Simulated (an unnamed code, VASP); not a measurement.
Two plane-wave programs on TaN

```
Ta N
1.0
     2.95022    0.00000    0.00000
    -1.47511    2.55497    0.00000
     0.00000    0.00000    2.78190
Ta N
1 1
Direct
  0.33333 0.66667 0.50000
  0.00000 0.00000 0.00000
```

Alike in both runs: task single point; functional PBE; k mesh 18 × 18 × 16; occupations gaussian, width 0.15 eV; no spin polarisation.

|  | VASP | unnamed code |
| --- | --- | --- |
| version | VASP 6.6.1 | unnamed code |
| potentials or method | VASP PAW PBE potentials, release 64 (Ta_pv, N) | scalar-relativistic, plane waves, PAW |
| plane-wave cutoff (eV) | 520 | 520 |
| valence electrons in the cell | 16 | 18 |

|  | VASP | unnamed code | unnamed code less VASP |
| --- | --- | --- | --- |
| gap on the k mesh at the Fermi level (eV) | none | none | - |
| pressure (GPa) | 17.5 | 16.7 | -0.85 |
| traceless stress, the component that is largest in VASP (GPa) | 20.12 | 19.96 | -0.159 |

A gap of «none» marks a metal or a gap that the smearing closes. VASP's potentials hold 16 valence electrons a cell and the unnamed code's 18, so a difference there can come from the potentials and not from the codes.

Spin-orbit coupling is off throughout.

Time and hardware:

|  | VASP | unnamed code |
| --- | --- | --- |
| wall time | not given | 10 s |
| run on | 1 core | 1 thread |
| processor | Intel Xeon 6975P-C (Granite Rapids) | Arm Neoverse V1 |
| launch command | `mpirun -np 1 vasp_std > vasp.out` | `dft run input.yaml --threads 1 --pin off --max-ram 2048MiB --backend cpu --events-out ev --progress --plain --runs-dir out` |

Each time is that of a single run on a host shared with other jobs, which can slow it. A time includes anything else that the run computed. The unnamed code was a development build.
